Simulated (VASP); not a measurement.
Here is a VASP 6.6.1 calculation.

File INCAR:

```
SYSTEM = Ge
PREC = Accurate
ENCUT = 500
EDIFF = 1E-6
ISMEAR = 0
SIGMA = 0.01
LREAL = .FALSE.
LASPH = .TRUE.
NELM = 120
ALGO = Normal
ISIF = 2
LWAVE = .FALSE.
LCHARG = .TRUE.
GGA = PS
LELF = .TRUE.
LVHAR = .TRUE.
NBANDS = 21
GGA_COMPAT = .FALSE.
```

File KPOINTS:

```
regular mesh
0
G
  10 10 10
  0 0 0
```

The input POSCAR:

```
Ge
1.0
    0.0000000000      2.8861091025      2.8005854711
    2.8861091025      0.0000000000      2.8005854711
    2.8861091025      2.8861091025      0.0000000000
Ge
2
Direct
    0.0000000000      0.0000000000      0.0000000000
    0.2500000000      0.2500000000      0.2500000000
```

Potentials or basis: VASP PAW PBE potentials, release 64 (Ge_d).

Launch:

```console
$ cat potpaw_PBE.64/Ge_d/POTCAR > POTCAR
$ mpirun -np 1 vasp_std > vasp.out
```

Task: Estimate the band gap on the k mesh.

Result: 0.09 eV (least direct gap 0.22 eV).

Task: Estimate the pressure.

Result: -1.8 GPa.

Stress tensor (GPa, compression positive):
```
-2.47  0.00  0.00
 0.00 -2.47  0.00
 0.00  0.00 -0.48
```

Caveat: the PAW data sets were made with another functional, which shifts forces and pressure a little. A k mesh can miss the band edges.

The PBEsol single point behind this (2 atoms in its input) took 1.7 min on one MPI rank of Intel Xeon (Emerald Rapids). The host was shared, so the time is rough.
